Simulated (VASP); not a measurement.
A run of VASP 6.6.1 is set up as follows.

INCAR

```
PREC = Accurate ; ENCUT = 520
EDIFF = 1E-6 ; ISMEAR = 0
SIGMA = 0.01 ; LREAL = False
LASPH = True ; NELM = 60
ALGO = Normal ; ISIF = 2
LWAVE = False ; LCHARG = False
LDIPOL = True ; IDIPOL = 3
DIPOL = 0.5 0.5 0.307 ; GGA = PE
NBANDS = 18
```

KPOINTS

```
Automatic mesh
0
Gamma
  12 12 1
```

The input POSCAR:

```
HfO2
1.0
    3.2321282492      0.0000000000      0.0000000000
   -1.6160641246      2.7991051721      0.0000000000
    0.0000000000      0.0000000000     29.2760023432
Hf O
1 2
Direct
    0.0000000000      0.0000000000      0.3074190217
    0.3333333333      0.6666666667      0.3401968246
    0.6666666667      0.3333333333      0.2746412188
```

Potentials or basis: VASP PAW PBE potentials, release 64 (Hf_pv, O).

Run with:

```bash
$ cat potpaw_PBE.64/Hf_pv/POTCAR potpaw_PBE.64/O/POTCAR > POTCAR
$ mpirun -np 1 vasp_std > vasp.out
```

Question: Predict the largest force.

Answer: 0.138 eV/Å.

Question: Estimate the band gap on the k mesh.

Answer: 4.94 eV, indirect (least direct gap 5.18 eV).

Forces in eV/Å, atoms in the order of the input:
```
Hf   0.000  0.000  0.000
O    0.000  0.000  0.138
O    0.000  0.000 -0.138
```

Caveat: spin-orbit coupling is left out, which moves the levels of the heavy elements.

Time and hardware: the PBE single point behind this (3 atoms in its input) needed 46 s of wall time on one MPI rank of Intel Xeon 6975P-C (Granite Rapids). The host was shared, so the time is rough.
